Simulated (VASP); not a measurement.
# CuI (I-4m2) in VASP: further runs

Aim: see how the results for CuI move with the level of theory and the settings. Levels: HSE06, r2SCAN. Tasks: single point.

Everything below comes from runs of VASP 6.6.1. Logs are shortened: lines on timing, memory, paths and dates and some standing lists are left out, and cuts for length are marked.

## (1) The cell of the first run

It takes space group I-4m2 (No. 119, tetragonal). The conventional cell has a = 4.008 Å, b = 4.008 Å, c = 6.498 Å, α = 90.00°, β = 90.00°, γ = 90.00°. Cu (site symmetry -4m2) has 4 I at 2.58 Å within 3.4 Å. I (site symmetry -4m2) has 4 Cu at 2.58 Å within 3.4 Å.

## (2) Single point, HSE06 (epitaxial xy strain -5.9%)

Input file POSCAR:

```
CuI
1.0
    0.0000000000      2.8340181907      3.2487760401
    2.8340181907      0.0000000000      3.2487760401
    2.8340181907      2.8340181907      0.0000000000
Cu I
1 1
Direct
    0.0000000000      0.0000000000      0.0000000000
    0.2500000000      0.2500000000      0.2500000000
```

Input file INCAR.step1:

```
PREC = Accurate
ENCUT = 520
EDIFF = 1E-5
ISMEAR = 0
SIGMA = 0.01
LREAL = False
LASPH = True
NELM = 100
ALGO = Normal
ISIF = 2
LWAVE = True
LCHARG = False
NBANDS = 16
GGA = PE
```

Input file INCAR.step2:

```
PREC = Accurate
ENCUT = 520
EDIFF = 1E-6
ISMEAR = 0
SIGMA = 0.01
LREAL = False
LASPH = True
NELM = 100
ALGO = Normal
ISIF = 2
LWAVE = False
LCHARG = False
GGA = PE
LHFCALC = True
HFSCREEN = 0.2079
PRECFOCK = Normal
NBANDS = 16
ISTART = 1
```

Input file KPOINTS:

```
regular mesh
0
Gamma
  6 6 6
```

Potentials or basis: VASP PAW PBE potentials, release 64 (Cu, I).

The run is started by

```sh
cat potpaw_PBE.64/Cu/POTCAR potpaw_PBE.64/I/POTCAR > POTCAR
cp INCAR.step1 INCAR
mpirun -np 1 vasp_std > vasp.out
cp INCAR.step2 INCAR
mpirun -np 1 vasp_std > vasp.out
```

OUTCAR:

```text
PREC = Accurate
   ENCUT = 520
   EDIFF = 1E-6
   ISMEAR = 0
   LREAL = False
   LASPH = True
   NELM = 100
   ISIF = 2
   GGA = PE
   LHFCALC = True
   HFSCREEN = 0.2079
   PRECFOCK = Normal
   ISTART = 1

 ion  position               nearest neighbor table
   1  0.000  0.000  0.000-   2 2.58   2 2.58   2 2.58   2 2.58
   2  0.250  0.250  0.250-   1 2.58   1 2.58   1 2.58   1 2.58

  LATTYP: Found a body centered tetragonal cell.
 ALAT       =     4.0079069613
 C/A-ratio  =     1.6211833615

  Lattice vectors:

 A1 = (  -2.8340181907,   0.0000000000,   3.2487760401)
 A2 = (   2.8340181907,   0.0000000000,   3.2487760401)
 A3 = (   0.0000000000,   2.8340181907,  -3.2487760401)

Analysis of symmetry for initial positions (statically):
=====================================================================
 Subroutine PRICEL returns:
 Original cell was already a primitive cell.

 Routine SETGRP: Setting up the symmetry group for a
 body centered tetragonal supercell.

 Subroutine GETGRP returns: Found  8 space group operations
 (whereof  8 operations were pure point group operations)
 out of a pool of 16 trial point group operations.

The static configuration has the point symmetry D_2d.

Analysis of symmetry for dynamics (positions and initial velocities):
=====================================================================
 Subroutine PRICEL returns:
 Original cell was already a primitive cell.

 Routine SETGRP: Setting up the symmetry group for a
 body centered tetragonal supercell.

 Subroutine GETGRP returns: Found  8 space group operations
 (whereof  8 operations were pure point group operations)
 out of a pool of 16 trial point group operations.

The dynamic configuration has the point symmetry D_2d.

 Subroutine INISYM returns: Found  8 space group operations
 (whereof  8 operations are pure point group operations),
 and found     1 'primitive' translations

----------------------------------------------------------------------------------------

                                     Primitive cell

  volume of cell :      52.1861

  direct lattice vectors                    reciprocal lattice vectors
     0.000000000  2.834018191  3.248776040    -0.176427943  0.176427943  0.153904115
     2.834018191  0.000000000  3.248776040     0.176427943 -0.176427943  0.153904115
     2.834018191  2.834018191  0.000000000     0.176427943  0.176427943 -0.153904115
[... 90 lines left out ...]
   ISIF   =      2    stress and relaxation
   ISYM   =      3    0-nonsym 1-usesym 2-fastsym
   POTIM  = 0.5000    time-step for ionic-motion
   TEBEG  =    0.0;   TEEND  =   0.0 temperature during run
   PSTRESS=    0.0 pullay stress
   NELECT =      18.0000    total number of electrons
   NUPDOWN=      -1.0000    fix difference up-down
   EMIN   =  10.00;   EMAX   =-10.00  energy-range for DOS
   EFERMI =   0.00;   METHOD = LEGACY
   ISMEAR =     0;   SIGMA  =   0.01  broadening in eV -4-tet -1-fermi 0-gaus
   EFERMI_NEDOS =   21; number of points for ismear=-14 and -15
   IALGO  =     38    algorithm
   IMIX   =      1    mixing-type and parameters
     AMIX     =   0.40;   BMIX     =  1.00
     AMIX_MAG =   1.60;   BMIX_MAG =  1.00
  volume/ion in A,a.u.               =      26.09       176.08
  Fermi-wavevector in a.u.,A,eV,Ry     =   1.148102  2.169599 17.934374  1.318139
  Thomas-Fermi vector in A             =   2.284779
   LORBIT       =      0    0 simple, 1 ext, 2 COOP (PROOUT), +10 PAW based schemes
   GGA     = PE    functional components
   LHFCALC =     T    Hartree Fock is set to
   PRECFOCK=normal    Normal, Fast or Accurate (Low or Medium for compatibility)
   ENCUT4O =  -1.0   cutoff for four orbital integrals eV
   NKREDX  =     1    reduce k-point grid by
   NKREDY  =     1    reduce k-point grid by
   NKREDZ  =     1    reduce k-point grid by
   AEXX    =    0.2500 exact exchange contribution
   HFSCREEN=    0.2079 screening length (either q_TF or 0.3 A-1)
   HFSCREENC=   0.2079 screening length for correlation (either q_TF or 0.3 A-1)
   ENCUTFOCK=  -1.0 apply spherical cutoff to Coloumb kernel
   IVDW    =     0    specifies the selected vdW correction
   LEPSILON=     F    determine dielectric tensor
   LRPA    =     F    only Hartree local field effects (RPA)
 non-spin polarized calculation
 Gauss-broadening in eV      SIGMA  =   0.01
  energy-cutoff  :      520.00
  volume of cell :       52.19
 maximum number of plane-waves:      1444
  NGX = 28; NGY = 28; NGZ = 24

 number of electron      17.9999992 magnetization

 Free energy of the ion-electron system (eV)
  ---------------------------------------------------
  ext. energy  EPLUGINS =         0.00000000
  ---------------------------------------------------
  free energy    TOTEN  =        -6.37744909 eV

  energy without entropy =       -6.37744909  energy(sigma->0) =       -6.37744909

 E-fermi :   4.4003     XC(G=0):  -7.6718

 val. band max:        4.3175568613   @ k =   0.0000   0.0000   0.0000
 cond. band min:       6.8949443385   @ k =   0.0000   0.0000   0.0000
 fundamental gap:      2.5773874772
 Fermi energy:         4.4002523858

 k-point     1 :       0.0000    0.0000    0.0000
  band No.  band energies     occupation
      1     -10.9022      2.00000
      2      -0.1684      2.00000
      3      -0.0006      2.00000
      4      -0.0006      2.00000
      5       1.3871      2.00000
      6       1.5146      2.00000
[... 433 lines left out ...]
      3      -0.2745      2.00000
      4       0.0035      2.00000
      5       1.4132      2.00000
      6       1.5244      2.00000
[... 8 lines left out ...]
     15      16.5832      0.00000
     16      18.6497      0.00000

 [... further k-points ...]

------------------------ aborting loop because EDIFF is reached ----------------------------------------

  FORCE on cell =-STRESS in cart. coord.  units (eV):
  Direction    XX          YY          ZZ          XY          YZ          ZX
  --------------------------------------------------------------------------------------
  -------------------------------------------------------------------------------------
  Total        1.3446891      1.3446891      0.4341230      0.0000000      0.0000000      0.0000000
  in kB       41.2835882     41.2835882     13.3281032      0.0000000      0.0000000      0.0000000
  external PRESSURE =      31.9650932 kB  Pullay stress =       0.0000000 kB

 VOLUME and BASIS-vectors are now :
 -----------------------------------------------------------------------------
  energy-cutoff  :      520.00
  volume of cell :       52.19
      direct lattice vectors                 reciprocal lattice vectors
     0.000000000  2.834018191  3.248776040    -0.176427943  0.176427943  0.153904115
     2.834018191  0.000000000  3.248776040     0.176427943 -0.176427943  0.153904115
     2.834018191  2.834018191  0.000000000     0.176427943  0.176427943 -0.153904115

 POSITION                                       TOTAL-FORCE (eV/Angst)
 -----------------------------------------------------------------------------------
      0.00000      0.00000      0.00000         0.000000     -0.000000      0.000000
      1.41701      1.41701      1.62439        -0.000000      0.000000      0.000000
 -----------------------------------------------------------------------------------
    total drift:                               -0.000010     -0.000010     -0.000003

  FREE ENERGIE OF THE ION-ELECTRON SYSTEM (eV)
  ---------------------------------------------------
  free  energy   TOTEN  =        -6.3774490897 eV

  energy  without entropy=       -6.3774490897  energy(sigma->0) =       -6.37744909
```

OUTCAR.step1:

```text
PREC = Accurate
   ENCUT = 520
   EDIFF = 1E-5
   ISMEAR = 0
   LREAL = False
[... 679 lines left out ...]
      0.00000      0.00000      0.00000        -0.000000     -0.000000      0.000000
      1.41701      1.41701      1.62439         0.000000      0.000000      0.000000
 -----------------------------------------------------------------------------------
    total drift:                               -0.000006     -0.000006     -0.000008

  FREE ENERGIE OF THE ION-ELECTRON SYSTEM (eV)
  ---------------------------------------------------
  free  energy   TOTEN  =        -5.4794513826 eV

  energy  without entropy=       -5.4794513826  energy(sigma->0) =       -5.47945138
```

Wall time 58 min (1 thread of Intel Xeon 6975P-C (Granite Rapids), shared host); peak memory 0.32 GiB.

What came out:

```
Free energy            : -6.3774 eV
Pressure               : 3.2 GPa
Band gap on the k mesh : 2.58 eV
```

Stress tensor (GPa, compression positive):
```
4.13 0.00 0.00
0.00 4.13 0.00
0.00 0.00 1.33
```

Levels at points of the mesh, in eV from the valence-band top:
| k point | band 7 | band 8 | band 9 | band 10 | band 11 | band 12 |
| --- | --- | --- | --- | --- | --- | --- |
| (0.00, 0.00, 0.00) | -0.42 | 0.00 | 0.00 | 2.58 | 6.04 | 6.33 |
| (0.50, 0.00, 0.00) | -2.73 | -1.23 | -0.81 | 3.29 | 6.42 | 7.27 |
| (0.50, 0.50, 0.00) | -2.76 | -2.14 | -2.14 | 4.11 | 4.78 | 10.34 |
| (0.50, 0.00, 0.50) | -2.50 | -2.47 | -2.07 | 3.43 | 3.80 | 10.68 |

Caveat: the cell differs from its parent crystal (epitaxial xy strain -5.9%); the cell stands under pressure; the PAW data sets were made with another functional, which shifts forces and pressure a little; spin-orbit coupling is left out, which moves the levels of the heavy elements.

## (3) Single point, r2SCAN (epitaxial xy strain -5.9%)

POSCAR is that of step 2.

Input file INCAR.step1:

```
SYSTEM = CuI
  PREC = Accurate
  ENCUT = 520
  ISMEAR = 0
  SIGMA = 0.01
  LREAL = .FALSE.
  LASPH = .TRUE.
  NELM = 100
  NBANDS = 16
  GGA = PE
  ALGO = Normal
  EDIFF = 1E-4
  LWAVE = .TRUE.
  LCHARG = .FALSE.
```

Input file INCAR.step2:

```
SYSTEM = CuI
  PREC = Accurate
  ENCUT = 520
  EDIFF = 1E-6
  ISMEAR = 0
  SIGMA = 0.01
  LREAL = .FALSE.
  LASPH = .TRUE.
  NELM = 100
  ALGO = Normal
  ISIF = 2
  LWAVE = .FALSE.
  LCHARG = .FALSE.
  METAGGA = R2SCAN
  LMIXTAU = .TRUE.
  NBANDS = 16
  ISTART = 1
```

Input file KPOINTS:

```
regular mesh
0
G
  8 8 8
  0 0 0
```

Potentials or basis: VASP PAW PBE potentials, release 64 (Cu, I).

The run is started by

```sh
cat potpaw_PBE.64/Cu/POTCAR potpaw_PBE.64/I/POTCAR > POTCAR
cp INCAR.step1 INCAR
mpirun -np 1 vasp_std > vasp.out
cp INCAR.step2 INCAR
mpirun -np 1 vasp_std > vasp.out
```

Wall time 72 s (1 thread of Intel Xeon 6975P-C (Granite Rapids), shared host); peak memory 0.21 GiB.

Results (log left out):

```
Free energy            : -35.7366 eV
Pressure               : 2.0 GPa
Band gap on the k mesh : 1.69 eV
```

Stress tensor (GPa, compression positive):
```
 3.04  0.00  0.00
 0.00  3.04  0.00
 0.00  0.00 -0.06
```

Levels at points of the mesh, in eV from the valence-band top:
| k point | band 5 | band 6 | band 7 | band 8 | band 9 | band 10 | band 11 | band 12 | band 13 | band 14 |
| --- | --- | --- | --- | --- | --- | --- | --- | --- | --- | --- |
| (0.00, 0.00, 0.00) | -2.24 | -2.10 | -0.36 | 0.00 | 0.00 | 1.69 | 5.08 | 5.30 | 5.30 | 8.40 |
| (0.50, 0.00, 0.00) | -2.16 | -2.14 | -2.04 | -1.02 | -0.73 | 2.32 | 5.46 | 6.24 | 7.91 | 9.72 |
| (0.50, 0.50, 0.00) | -2.30 | -2.18 | -2.04 | -1.76 | -1.76 | 3.28 | 3.79 | 9.32 | 10.77 | 10.77 |
| (0.50, 0.00, 0.50) | -2.16 | -2.15 | -1.92 | -1.88 | -1.65 | 2.56 | 2.79 | 9.61 | 10.02 | 10.26 |

Caveat: the cell differs from its parent crystal (epitaxial xy strain -5.9%); the PAW data sets were made with another functional, which shifts forces and pressure a little; spin-orbit coupling is left out, which moves the levels of the heavy elements.
